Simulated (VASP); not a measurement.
Runs of VASP 6.6.1 on Cd. The structure is that of space group Im-3m (No. 229), or close to it. The cells are those of the table. This isn't the form of Cd at room conditions, which is hcp.

```tsv
task	level	potentials or basis	cell	cutoff (eV)	gap on the mesh (eV)	pressure (GPa)
single point	LDA	VASP PAW LDA potentials, release 64 (Cd)	a = 2.896 Å, angles 109.5°, 1 atom	520	none	7.6
single point	LDA	VASP PAW LDA potentials, release 64 (Cd)	a = 2.977 Å, angles 109.5°, 1 atom	500	none	0.5
single point	LDA	VASP PAW LDA potentials, release 64 (Cd)	a = 2.977 Å, angles 109.5°, 1 atom	520	none	0.5
relaxation of cell and atoms	LDA	VASP PAW LDA potentials, release 64 (Cd)	relaxed from a = 2.975 Å, angles 109.5°, 1 atom	600	none	0.0
single point	PBE	VASP PAW PBE potentials, release 64 (Cd)	a = 2.896 Å, angles 109.5°, 1 atom	520	none	(a)
```

Alike in all rows: no spin polarisation; k mesh 15 × 15 × 15; smearing fermi-dirac 0.1 eV.

Task: Estimate the missing entries.

Result: (a) 16.9.

Caveats: the cell stands under pressure (at least some runs).

A k mesh can miss the band edges, and the runs leave out spin-orbit coupling on Cd.

A gap of «none» marks levels without a gap at the run's occupations.

Wall time of the runs: LDA single point (3 runs), 8.2 to 13 s each; PBE single point, 9.4 s; LDA cell relaxation, 14 s. They ran on one MPI rank of Intel Xeon 8481C or Intel Xeon Platinum 8488C (Sapphire Rapids). Launch command: `mpirun -np 1 vasp_std > vasp.out`. The times give a sense of scale, and aren't a controlled comparison. The hosts were shared with other jobs, which can slow a run.
